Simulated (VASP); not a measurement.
Input of a VASP 6.6.1 run:

INCAR

```
SYSTEM = WS2
PREC     = Accurate       ! precision mode
ENCUT    = 520            ! plane-wave cutoff, eV
EDIFF    = 1E-6           ! SCF threshold, eV
ISMEAR   = 1              ! smearing method
SIGMA    = 0.14           ! smearing width, eV
LREAL    = .FALSE.        ! projectors in reciprocal space
LASPH    = .TRUE.         ! aspherical terms in the spheres
NELM     = 60             ! most SCF steps
ALGO     = Normal         ! electronic algorithm
ISIF     = 2              ! what is computed and relaxed
LWAVE    = .FALSE.        ! write WAVECAR
LCHARG   = .FALSE.        ! write CHGCAR
GGA      = PS             ! functional
NBANDS   = 49             ! bands
```

File KPOINTS:

```
regular mesh
0
G
  12 12 1
  0 0 0
```

POSCAR

```
WS2
1.0
    3.1829541699      0.0000000000      0.0000000000
   -1.5914770850      2.7565191702      0.0000000000
    0.0000000000      0.0000000000     28.5322178600
W S
3 6
Direct
    0.6666666667      0.3333333333      0.6592864300
    0.3333333333      0.6666666667      0.8855337800
    0.3333333333      0.6666666667      0.4343616800
    0.6666666667      0.3333333333      0.9401857300
    0.6666666667      0.3333333333      0.4890304200
    0.3333333333      0.6666666667      0.7139522100
    0.6666666667      0.3333333333      0.8308482800
    0.6666666667      0.3333333333      0.3797102500
    0.3333333333      0.6666666667      0.6046252100
```

Potentials or basis: VASP PAW PBE potentials, release 64 (W_sv, S).

The run is started by

```sh
$ cat potpaw_PBE.64/W_sv/POTCAR potpaw_PBE.64/S/POTCAR > POTCAR
$ mpirun -np 1 vasp_std > vasp.out
```

Problem. What does it give for the band gap on the k mesh?

Solution. 1.34 eV (least direct gap 1.75 eV).

Problem. Predict the largest force.

Solution. 0.100 eV/Å.

Forces on the atoms (eV/Å):
```
W    0.000  0.000  0.004
W    0.000  0.000 -0.003
W    0.000  0.000 -0.007
S    0.000  0.000 -0.100
S    0.000  0.000 -0.082
S    0.000  0.000 -0.080
S    0.000  0.000  0.089
S    0.000  0.000  0.099
S    0.000  0.000  0.079
```

Caveat: there is no dipole correction, which matters where the two faces differ; the PAW data sets were made with another functional, which shifts forces and pressure a little; spin-orbit coupling is left out, which moves the levels of the heavy elements.

Run time: the PBEsol single point behind this (9 atoms in its input) took 4 min (wall time) on one MPI rank of Intel Xeon Platinum 8488C (Sapphire Rapids). The host was shared with other jobs.
